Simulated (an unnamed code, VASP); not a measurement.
This is a calculation of Pb for the unnamed code.

Contents of input:

```
crystal:
  lattice:
    - [3.48, 0.0, 0.0]
    - [-1.74, 3.0137684052, 0.0]
    - [0.0, 0.0, 5.59]
  atoms:
    - { symbol: Pb, position: [0.6666666667, 0.3333333333, 0.75] }
    - { symbol: Pb, position: [0.3333333333, 0.6666666667, 0.25] }
hamiltonian:
  xc: hse06
  pseudopotentials: { kind: paw_fr }
magnetization:
  noncollinear: true
  spin_orbit: true
kpoints:
  mp_grid: { grid: [4, 4, 2] }
scf:
  occupations: { method: fermi_dirac, width: 0.05 }
output:
  forces: true
  stress: true
  eigenvalues: true
```

Set up the same calculation for VASP 6.6.1. Potentials there: VASP PAW PBE potentials, release 64 (Pb_d).

As run (the cutoff follows the program's own potentials):

File POSCAR:

```
Pb
1.0
    3.4800000000      0.0000000000      0.0000000000
   -1.7400000000      3.0137684052      0.0000000000
    0.0000000000      0.0000000000      5.5900000000
Pb
2
Direct
    0.6666666667      0.3333333333      0.7500000000
    0.3333333333      0.6666666667      0.2500000000
```

File INCAR.step1:

```
PREC     = Accurate       # precision mode
ENCUT    = 520            # plane-wave cutoff, eV
EDIFF    = 1E-5           # SCF threshold, eV
ISMEAR   = -1             # smearing method
SIGMA    = 0.05           # smearing width, eV
LREAL    = F              # projectors in reciprocal space
LASPH    = T              # aspherical terms in the spheres
NELM     = 150            # most SCF steps
ALGO     = Normal         # electronic algorithm
ISIF     = 2              # what is computed and relaxed
LWAVE    = T              # write WAVECAR
MAGMOM   = 0 0 0 0 0 0    # initial moments
LORBIT   = 11             # projections on sites
LSORBIT  = T              # spin-orbit coupling
GGA_COMPAT= F            
LORBMOM  = T            
NBANDS   = 40             # bands
GGA      = PE             # functional
```

INCAR.step2

```
PREC     = Accurate       # precision mode
ENCUT    = 520            # plane-wave cutoff, eV
EDIFF    = 1E-7           # SCF threshold, eV
ISMEAR   = -1             # smearing method
SIGMA    = 0.05           # smearing width, eV
LREAL    = F              # projectors in reciprocal space
LASPH    = T              # aspherical terms in the spheres
NELM     = 150            # most SCF steps
ALGO     = Normal         # electronic algorithm
ISIF     = 2              # what is computed and relaxed
LWAVE    = F              # write WAVECAR
LCHARG   = T              # write CHGCAR
MAGMOM   = 0 0 0 0 0 0    # initial moments
LORBIT   = 11             # projections on sites
LSORBIT  = T              # spin-orbit coupling
GGA_COMPAT= F            
LORBMOM  = T            
GGA      = PE             # functional
LHFCALC  = T              # exact exchange
HFSCREEN = 0.2079         # screening, 1/A
PRECFOCK = Normal       
LVHAR    = T            
NBANDS   = 40             # bands
ISTART   = 1
```

The input KPOINTS:

```
Automatic mesh
0
Gamma
  4 4 2
```

Potentials or basis: VASP PAW PBE potentials, release 64 (Pb_d).

Run with:

```sh
$ cat potpaw_PBE.64/Pb_d/POTCAR > POTCAR
$ cp INCAR.step1 INCAR
$ mpirun -np 1 vasp_ncl > vasp.out
$ cp INCAR.step2 INCAR
$ mpirun -np 1 vasp_ncl > vasp.out
```

Both were run:

|  | VASP | unnamed code | unnamed code less VASP |
| --- | --- | --- | --- |
| pressure (GPa) | 0.3 | 0.3 | +0.10 |
| traceless stress, the component that is largest in VASP (GPa) | -3.82 | -3.61 | +0.214 |

The k mesh is coarse, so the values compare programs but aren't converged.

How long it took:

|  | unnamed code | VASP |
| --- | --- | --- |
| wall time | 52 s | not given |
| run on | 2 threads | 1 core |
| processor | AMD EPYC 7R13 (Zen 3) | virtual AMD Turin |
| GPUs | 1 NVIDIA H100 GPU | none |
| launch command | not recorded | `mpirun -np 1 vasp_ncl > vasp.out` |

Each run was timed once on a host shared with other jobs, which can slow it. A run may also have computed things that aren't shown. The unnamed code was a development build. These times show the scale of the cost.
